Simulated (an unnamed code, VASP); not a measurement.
## PbSe: VASP beside the unnamed code

The input INCAR:

```
SYSTEM = PbSe
PREC = Accurate
ENCUT = 500
EDIFF = 1E-7
ISMEAR = 0
SIGMA = 0.01
LREAL = .False.
LASPH = .True.
NELM = 120
ALGO = Normal
ISIF = 3
LWAVE = .False.
LCHARG = .False.
GGA = PE
IBRION = 2
NSW = 100
EDIFFG = -0.002
GGA_COMPAT = .False.
NELMIN = 4
```

File KPOINTS:

```
regular mesh
0
Gamma
  10 10 10
  0 0 0
```

The input POSCAR:

```
PbSe
1.0
    0.0000000000      3.0600000000      3.0600000000
    3.0600000000      0.0000000000      3.0600000000
    3.0600000000      3.0600000000      0.0000000000
Pb Se
1 1
Direct
    0.0000000000      0.0000000000      0.0000000000
    0.5000000000      0.5000000000      0.5000000000
```

Input for the unnamed code:

```yaml
crystal:
  lattice:
    - [0.0, 3.06, 3.06]
    - [3.06, 0.0, 3.06]
    - [3.06, 3.06, 0.0]
  atoms:
    - { symbol: Pb, position: [0.0, 0.0, 0.0] }
    - { symbol: Se, position: [0.5, 0.5, 0.5] }
basis:
  ecutwfc: 420
kpoints:
  mp_grid: { grid: [10, 10, 10] }
hamiltonian:
  xc: pbe
  pseudopotentials: { kind: paw, paw: { folder: soft_1 } }
scf:
  occupations: { method: gaussian, width: 0.01 }
output:
  forces: true
  stress: true
  eigenvalues: true
  write_density: true
  write_potential: true
  elf: true
  volumetric_format: npy
relax:
  adjacent_minimum: "off"
  f_tol: 0.002
  max_steps: 80
  cell: { stress_tol: 0.02 }
```

Alike in both runs: task relaxation of cell and atoms; functional PBE; k mesh 10 × 10 × 10; occupations gaussian, width 0.01 eV; no spin polarisation.

```csv
,VASP,unnamed code
version,VASP 6.6.1,unnamed code
potentials or method,"VASP PAW PBE potentials, release 64 (Pb_d, Se)","scalar-relativistic, plane waves, PAW"
plane-wave cutoff (eV),500,420
valence electrons in the cell,20,30
```

|  | VASP | unnamed code | unnamed code less VASP |
| --- | --- | --- | --- |
| gap on the k mesh at the Fermi level, each at its own relaxed structure (eV) | 0.44 | 0.44 | +0.003 |
| relaxed volume (Å³/atom) | 30.04 | 30.05 | +0.004 |
| relaxed length of the cell vector where the two differ most in proportion (Å) | 4.396 | 4.397 | +0.0002 |

VASP's potentials hold 20 valence electrons a cell and the unnamed code's 30, so a difference there can come from the potentials and not from the codes.

Neither program's run includes spin-orbit coupling.

How long it took:

|  | VASP | unnamed code |
| --- | --- | --- |
| wall time | not given | 5.9 s |
| run on | 1 core | 2 threads |
| processor | Intel Xeon (Emerald Rapids) | AMD EPYC 7R13 (Zen 3) |
| launch command | `mpirun -np 1 vasp_std > vasp.out` | `dft run input.yaml --threads 2 --pin off --max-ram 32768MiB --backend cpu --events-out ev --progress --plain --runs-dir out` |

Each run was timed once on a host shared with other jobs, which can slow it. The unnamed code's time covers its whole relaxation, of 5 steps. The unnamed code was a development build.
